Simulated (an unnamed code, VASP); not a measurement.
# One calculation of W, two programs

```
CELL_PARAMETERS angstrom
0.00000 1.98648 1.98648
1.98648 0.00000 1.98648
1.98648 1.98648 0.00000
ATOMIC_POSITIONS crystal
W 0.00000 0.00000 0.00000
```

Alike in both runs: functional LDA; k mesh 8 × 8 × 8; occupations gaussian, width 0.1 eV; no spin polarisation.

The unnamed code relaxed the structure, and its values are those at the end. VASP's run is a single point on that final structure, the one shown.

|  | VASP | unnamed code |
| --- | --- | --- |
| version | VASP 6.6.1 | unnamed code |
| potentials or method | VASP PAW LDA potentials, release 64 (W_sv), cutoff 500 eV | scalar-relativistic, plane waves, PAW |
| valence electrons in the cell | 14 | 14 |

The unnamed code gave:

```
gap on the k mesh at the Fermi level (eV) : none
pressure (GPa)                            : 0.2
```

Which values does VASP return?

gap on the k mesh at the Fermi level (eV): none; pressure (GPa): 1.9.

LDA's correlation is that of Perdew and Zunger in VASP and of Perdew and Wang (1992) in the unnamed code. A gap of «none» marks a metal or a gap that the smearing closes.

Spin-orbit coupling is off throughout.

How long it took:

- unnamed code: 1.6 s of wall time on 2 threads of an Arm Neoverse V1, started by `dft run input.yaml --threads 2 --pin off --max-ram 4096MiB --backend cpu --events-out ev --progress --plain --runs-dir out`.

Each time is that of a single run on a shared host, so it is rough. The unnamed code's time covers its whole relaxation, of 5 steps. The unnamed code was a development build. These times show the scale of the cost.
